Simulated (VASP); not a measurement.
# BN (zincblende type) (F-43m) in VASP: a series of runs

Runs on BN (zincblende type). Level: r2SCAN. Tasks: single point.

Everything below comes from runs of VASP 6.6.1. Logs are shortened: lines on timing, memory, paths and dates and some standing lists are left out, and cuts for length are marked.

**1. The cell of the first run**

It takes space group F-43m (No. 216, cubic). The conventional cell has a = 3.459 Å, b = 3.459 Å, c = 3.459 Å, α = 90.00°, β = 90.00°, γ = 90.00°. Within 2.0 Å of B (site symmetry -43m) lie 4 N at 1.50 Å. N (site symmetry -43m) has 4 B at 1.50 Å within 2.0 Å.

**2. Single point, r2SCAN (5.17 Å³/atom)**

The input, POSCAR:

```
BN
1.0
    0.0000000000      1.7295114027      1.7295114027
    1.7295114027      0.0000000000      1.7295114027
    1.7295114027      1.7295114027      0.0000000000
B N
1 1
Direct
    0.0000000000      0.0000000000      0.0000000000
    0.2500000000      0.2500000000      0.2500000000
```

The input, INCAR.step1:

```
SYSTEM = BN
PREC     = Accurate       ! precision mode
ENCUT    = 660            ! plane-wave cutoff, eV
ISMEAR   = -1             ! smearing method
SIGMA    = 0.08           ! smearing width, eV
LREAL    = .False.        ! projectors in reciprocal space
LASPH    = .True.         ! aspherical terms in the spheres
NELM     = 120            ! most SCF steps
NBANDS   = 11             ! bands
GGA      = PE             ! functional
ALGO     = Normal         ! electronic algorithm
EDIFF    = 1E-5           ! SCF threshold, eV
LWAVE    = .True.         ! write WAVECAR
LCHARG   = .False.        ! write CHGCAR
GGA_COMPAT= .False.
```

The input, INCAR.step2:

```
SYSTEM = BN
PREC     = Accurate       ! precision mode
ENCUT    = 660            ! plane-wave cutoff, eV
EDIFF    = 1E-6           ! SCF threshold, eV
ISMEAR   = -1             ! smearing method
SIGMA    = 0.08           ! smearing width, eV
LREAL    = .False.        ! projectors in reciprocal space
LASPH    = .True.         ! aspherical terms in the spheres
NELM     = 120            ! most SCF steps
ALGO     = Normal         ! electronic algorithm
ISIF     = 2              ! what is computed and relaxed
LWAVE    = .False.        ! write WAVECAR
LCHARG   = .False.        ! write CHGCAR
METAGGA  = R2SCAN         ! meta-GGA
LMIXTAU  = .True.       
NBANDS   = 11             ! bands
ISTART   = 1            
GGA_COMPAT= .False.
```

The input, KPOINTS:

```
Automatic mesh
0
Gamma
  15 15 15
  0 0 0
```

Potentials or basis: VASP PAW PBE potentials, release 64 (B, N).

Run with:

```bash
$ cat potpaw_PBE.64/B/POTCAR potpaw_PBE.64/N/POTCAR > POTCAR
$ cp INCAR.step1 INCAR
$ mpirun -np 1 vasp_std > vasp.out
$ cp INCAR.step2 INCAR
$ mpirun -np 1 vasp_std > vasp.out
```

OUTCAR:

```text
SYSTEM = BN
   PREC = Accurate
   ENCUT = 660
   EDIFF = 1E-6
   ISMEAR = -1
   LREAL = .False.
   LASPH = .True.
   NELM = 120
   ISIF = 2
   METAGGA = R2SCAN
   ISTART = 1

 ion  position               nearest neighbor table
   1  0.000  0.000  0.000-   2 1.50   2 1.50   2 1.50   2 1.50
   2  0.250  0.250  0.250-   1 1.50   1 1.50   1 1.50   1 1.50

  LATTYP: Found a face centered cubic cell.
 ALAT       =     3.4590228054

  Lattice vectors:

 A1 = (   0.0000000000,   1.7295114027,   1.7295114027)
 A2 = (   1.7295114027,   0.0000000000,   1.7295114027)
 A3 = (   1.7295114027,   1.7295114027,   0.0000000000)

Analysis of symmetry for initial positions (statically):
=====================================================================
 Subroutine PRICEL returns:
 Original cell was already a primitive cell.

 Routine SETGRP: Setting up the symmetry group for a
 face centered cubic supercell.

 Subroutine GETGRP returns: Found 24 space group operations
 (whereof 24 operations were pure point group operations)
 out of a pool of 48 trial point group operations.

The static configuration has the point symmetry T_d .

Analysis of symmetry for dynamics (positions and initial velocities):
=====================================================================
 Subroutine PRICEL returns:
 Original cell was already a primitive cell.

 Routine SETGRP: Setting up the symmetry group for a
 face centered cubic supercell.

 Subroutine GETGRP returns: Found 24 space group operations
 (whereof 24 operations were pure point group operations)
 out of a pool of 48 trial point group operations.

The dynamic configuration has the point symmetry T_d .

 Subroutine INISYM returns: Found 24 space group operations
 (whereof 24 operations are pure point group operations),
 and found     1 'primitive' translations

----------------------------------------------------------------------------------------

                                     Primitive cell

  volume of cell :      10.3467

  direct lattice vectors                    reciprocal lattice vectors
     0.000000000  1.729511403  1.729511403    -0.289098990  0.289098990  0.289098990
     1.729511403  0.000000000  1.729511403     0.289098990 -0.289098990  0.289098990
     1.729511403  1.729511403  0.000000000     0.289098990  0.289098990 -0.289098990

  length of vectors
     2.445898482  2.445898482  2.445898482     0.500734139  0.500734139  0.500734139

  position of ions in fractional coordinates (direct lattice)
     0.000000000  0.000000000  0.000000000
     0.250000000  0.250000000  0.250000000

  ion indices of the primitive-cell ions
   primitive index   ion index
                 1           1
                 2           2

----------------------------------------------------------------------------------------

 KPOINTS: Automatic mesh

Automatic generation of k-mesh.
 Grid dimensions read from file:
 generate k-points for:   15   15   15

 Generating k-lattice:

  Cartesian coordinates                     Fractional coordinates (reciprocal lattice)
    -0.019273266  0.019273266  0.019273266     0.066666667  0.000000000  0.000000000
     0.019273266 -0.019273266  0.019273266     0.000000000  0.066666667  0.000000000
     0.019273266  0.019273266 -0.019273266     0.000000000  0.000000000  0.066666667

  Length of vectors
     0.033382276  0.033382276  0.033382276

  Shift w.r.t. Gamma in fractional coordinates (k-lattice)
     0.000000000  0.000000000  0.000000000

 Subroutine IBZKPT returns following result:
 ===========================================

 Found    120 irreducible k-points:

 Following reciprocal coordinates:
            Coordinates               Weight
  0.000000  0.000000  0.000000      1.000000
  0.066667  0.000000  0.000000      8.000000
  0.133333  0.000000  0.000000      8.000000
  0.200000  0.000000  0.000000      8.000000
  0.266667  0.000000  0.000000      8.000000
  0.333333  0.000000  0.000000      8.000000
[... 16 lines left out ...]
  0.133333  0.133333  0.000000      6.000000
  0.200000  0.133333  0.000000     24.000000
 [... further k-points ...]
   k-points           NKPTS =    120   k-points in BZ     NKDIM =    120   number of bands    NBANDS=     11
   number of dos      NEDOS =    301   number of ions     NIONS =      2
   total plane-waves  NPLWV =   8000
   dimension x,y,z NGX =    20 NGY =   20 NGZ =   20
   dimension x,y,z NGXF=    40 NGYF=   40 NGZF=   40
   ions per type =               1   1
   NGX,Y,Z   is equivalent  to a cutoff of  13.59, 13.59, 13.59 a.u.
   NGXF,Y,Z  is equivalent  to a cutoff of  27.19, 27.19, 27.19 a.u.
 SYSTEM =  BN
   PREC   = accura    normal or accurate (medium, high low for compatibility)
   ISTART =      1    job   : 0-new  1-cont  2-samecut
   ICHARG =      0    charge: 1-file 2-atom 10-const
   ISPIN  =      1    spin polarized calculation?
   LNONCOLLINEAR =      F non collinear calculations
   LSORBIT =      F    spin-orbit coupling
   LASPH  =      T    aspherical Exc in radial PAW
   ENCUT  =  660.0 eV  48.51 Ry    6.96 a.u.   5.12  5.12  5.12*2*pi/ulx,y,z
   NELM   =    120;   NELMIN=  2; NELMDL=  0     # of ELM steps
   EDIFF  = 0.1E-05   stopping-criterion for ELM
   LREAL  =      F    real-space projection
   EDIFFG = 0.1E-04   stopping-criterion for IOM
   NSW    =      0    number of steps for IOM
   IBRION =     -1    ionic relax: 0-MD 1-quasi-New 2-CG
   NFREE  =      0    steps in history (QN), initial steepest desc. (CG)
   ISIF   =      2    stress and relaxation
   ISYM   =      2    0-nonsym 1-usesym 2-fastsym
   POTIM  = 0.5000    time-step for ionic-motion
   TEBEG  =    0.0;   TEEND  =   0.0 temperature during run
   PSTRESS=    0.0 pullay stress
   NELECT =       8.0000    total number of electrons
   NUPDOWN=      -1.0000    fix difference up-down
   EMIN   =  10.00;   EMAX   =-10.00  energy-range for DOS
   EFERMI =   0.00;   METHOD = LEGACY
   ISMEAR =    -1;   SIGMA  =   0.08  broadening in eV -4-tet -1-fermi 0-gaus
   EFERMI_NEDOS =   21; number of points for ismear=-14 and -15
   IALGO  =     38    algorithm
   IMIX   =      4    mixing-type and parameters
     AMIX     =   0.40;   BMIX     =  1.00
     AMIX_MAG =   1.60;   BMIX_MAG =  1.00
  volume/ion in A,a.u.               =       5.17        34.91
  Fermi-wavevector in a.u.,A,eV,Ry     =   1.502582  2.839467 30.718573  2.257751
  Thomas-Fermi vector in A             =   2.613803
   LORBIT       =      0    0 simple, 1 ext, 2 COOP (PROOUT), +10 PAW based schemes
   METAGGA = R2SCAN    functional components
   LHFCALC =     F    Hartree Fock is set to
   AEXX    =    0.0000 exact exchange contribution
   IVDW    =     0    specifies the selected vdW correction
   LEPSILON=     F    determine dielectric tensor
   LRPA    =     F    only Hartree local field effects (RPA)
 non-spin polarized calculation
  energy-cutoff  :      660.00
  volume of cell :       10.35
 maximum number of plane-waves:       411
   NGX = 11   NGY = 11   NGZ = 11

 number of electron       8.0000002 magnetization

 Free energy of the ion-electron system (eV)
  ---------------------------------------------------
  ext. energy  EPLUGINS =         0.00000000
  ---------------------------------------------------
  free energy    TOTEN  =       -18.90742793 eV

  energy without entropy =      -18.90742793  energy(sigma->0) =      -18.90742793

 E-fermi :  10.5464     XC(G=0): -14.3637

 val. band max:        8.9601395493   @ k =   0.0000   0.0000   0.0000
 cond. band min:      14.1545257840   @ k =   0.4667   0.4667   0.0000
 fundamental gap:      5.1943862347
 Fermi energy:        10.5464290986

 k-point     1 :       0.0000    0.0000    0.0000
  band No.  band energies     occupation
      1     -13.9505      2.00000
      2       8.9601      2.00000
      3       8.9601      2.00000
      4       8.9601      2.00000
      5      19.1360      0.00000
      6      19.1360      0.00000
      7      19.1360      0.00000
      8      22.3908      0.00000
      9      37.7967      0.00000
     10      39.3918      0.00000
     11      39.3918      0.00000

 k-point     2 :       0.0667    0.0000    0.0000
  band No.  band energies     occupation
      1     -13.8262      2.00000
      2       8.2723      2.00000
      3       8.8193      2.00000
      4       8.8193      2.00000
      5      19.3541      0.00000
      6      19.3541      0.00000
      7      19.4076      0.00000
      8      22.7207      0.00000
      9      37.3743      0.00000
     10      37.5387      0.00000
     11      37.5387      0.00000

 k-point     3 :       0.1333    0.0000    0.0000
  band No.  band energies     occupation
      1     -13.4557      2.00000
      2       6.5637      2.00000
      3       8.4532      2.00000
      4       8.4532      2.00000
      5      19.9055      0.00000
      6      19.9055      0.00000
      7      19.9346      0.00000
      8      23.6082      0.00000
      9      35.8503      0.00000
     10      35.8503      0.00000
     11      36.5594      0.00000

 k-point     4 :       0.2000    0.0000    0.0000
  band No.  band energies     occupation
      1     -12.8475      2.00000
      2       4.3883      2.00000
      3       7.9811      2.00000
      4       7.9811      2.00000
      5      20.4332      0.00000
      6      20.5423      0.00000
      7      20.5423      0.00000
      8      24.7008      0.00000
      9      34.9633      0.00000
     10      34.9633      0.00000
     11      35.8806      0.00000

 k-point     5 :       0.2667    0.0000    0.0000
  band No.  band energies     occupation
      1     -12.0205      2.00000
      2       2.0977      2.00000
      3       7.5113      2.00000
      4       7.5113      2.00000
      5      20.8647      0.00000
      6      21.0118      0.00000
      7      21.0118      0.00000
      8      25.6314      0.00000
      9      35.0327      0.00000
     10      35.0327      0.00000
     11      35.5496      0.00000
[... 211 lines left out ...]
 k-point    21 :      -0.1333    0.0667    0.0000
  band No.  band energies     occupation
      1     -13.1700      2.00000
      2       5.8097      2.00000
      3       7.4471      2.00000
      4       8.5729      2.00000
      5      19.8642      0.00000
      6      20.1613      0.00000
      7      20.8261      0.00000
      8      24.0752      0.00000
      9      33.9868      0.00000
     10      34.8273      0.00000
     11      38.7444      0.00000

 k-point    22 :      -0.0667    0.0667    0.0000
  band No.  band energies     occupation
      1     -13.6198      2.00000
      2       7.5296      2.00000
      3       8.1004      2.00000
      4       8.8349      2.00000
      5      19.4198      0.00000
      6      19.6093      0.00000
      7      20.1161      0.00000
      8      23.2058      0.00000
      9      35.4327      0.00000
     10      35.9265      0.00000
     11      38.9549      0.00000

 k-point    23 :       0.1333    0.1333    0.0000
  band No.  band energies     occupation
      1     -13.2914      2.00000
      2       7.4508      2.00000
      3       7.4757      2.00000
      4       7.4757      2.00000
      5      18.3868      0.00000
      6      21.2340      0.00000
      7      21.2340      0.00000
      8      23.5467      0.00000
      9      31.5853      0.00000
     10      39.2187      0.00000
     11      40.3184      0.00000

 k-point    24 :       0.2000    0.1333    0.0000
  band No.  band energies     occupation
      1     -12.8451      2.00000
      2       5.7496      2.00000
      3       6.8888      2.00000
      4       7.4350      2.00000
      5      18.3300      0.00000
      6      22.0300      0.00000
      7      22.1250      0.00000
      8      23.8929      0.00000
      9      30.6582      0.00000
     10      39.3642      0.00000
     11      39.5418      0.00000

 [... further k-points ...]
[... 5 lines left out ...]
  --------------------------------------------------------------------------------------
  -------------------------------------------------------------------------------------
  Total        4.1899009      4.1899009      4.1899009      0.0000000      0.0000000      0.0000000
  in kB      648.8047866    648.8047866    648.8047866      0.0000000      0.0000000      0.0000000
  external PRESSURE =     648.8047866 kB  Pullay stress =       0.0000000 kB

 VOLUME and BASIS-vectors are now :
 -----------------------------------------------------------------------------
  energy-cutoff  :      660.00
  volume of cell :       10.35
      direct lattice vectors                 reciprocal lattice vectors
     0.000000000  1.729511403  1.729511403    -0.289098990  0.289098990  0.289098990
     1.729511403  0.000000000  1.729511403     0.289098990 -0.289098990  0.289098990
     1.729511403  1.729511403  0.000000000     0.289098990  0.289098990 -0.289098990

 POSITION                                       TOTAL-FORCE (eV/Angst)
 -----------------------------------------------------------------------------------
      0.00000      0.00000      0.00000         0.000000      0.000000      0.000000
      0.86476      0.86476      0.86476        -0.000000     -0.000000     -0.000000
 -----------------------------------------------------------------------------------
    total drift:                                0.000000      0.000000     -0.000000

  FREE ENERGIE OF THE ION-ELECTRON SYSTEM (eV)
  ---------------------------------------------------
  free  energy   TOTEN  =       -18.9074279334 eV

  energy  without entropy=      -18.9074279334  energy(sigma->0) =      -18.90742793
```

Run time: 56 s. Hardware: 1 thread of Intel Xeon (Emerald Rapids), shared host; peak memory 0.14 GiB.

What came out:

```yaml
Free_energy: -18.9074 eV
Pressure: 64.9 GPa
Band_gap_on_the_k_mesh: 5.19 eV (least direct gap 10.18 eV)
```

Levels at points of the mesh, in eV from the valence-band top:
```
           k point  band 1  band 2  band 3  band 4  band 5  band 6  band 7  band 8
(0.00, 0.00, 0.00)  -22.91    0.00    0.00    0.00   10.18   10.18   10.18   13.43
```

Caveat: the cell stands under pressure; the PAW data sets were made with another functional, which shifts forces and pressure a little; an odd mesh through Γ misses points on the zone boundary, where band edges can lie.

(Continued in part 2 of 2.)
